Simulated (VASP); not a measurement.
The system is NbC (Niobocarbide).

```
CELL_PARAMETERS angstrom
0.00000 2.21955 2.21955
2.21955 0.00000 2.21955
2.21955 2.21955 0.00000
ATOMIC_POSITIONS crystal
Nb 0.00000 0.00000 0.00000
C 0.50000 0.50000 0.50000
```

Program: VASP 6.6.1. Alike in all runs: task single point; no spin polarisation; cell as given; k mesh 10 × 10 × 10; cutoff (eV) 600; smearing fermi-dirac 0.05 eV.

Task: Order these runs on this cell by their pressure, lowest first.
A. level PBEsol; potentials or basis VASP PAW PBE potentials, release 64 (Nb_sv, C)
B. level LDA; potentials or basis VASP PAW LDA potentials, release 64 (Nb_sv, C)
C. level PBE; potentials or basis VASP PAW PBE potentials, release 64 (Nb_sv, C)

Result: B (-2.9 GPa), A (1.7 GPa), C (9.1 GPa).

Caveats: the PAW data sets were made with another functional, which shifts forces and pressure a little (some runs).

Run times: 3 timed runs behind this (inputs of 2 atoms) took 22 to 27 s of wall time each, on one MPI rank of Intel Xeon 6975P-C or Intel Xeon Platinum 8375C (Ice Lake). The hosts were shared, so the times are rough.
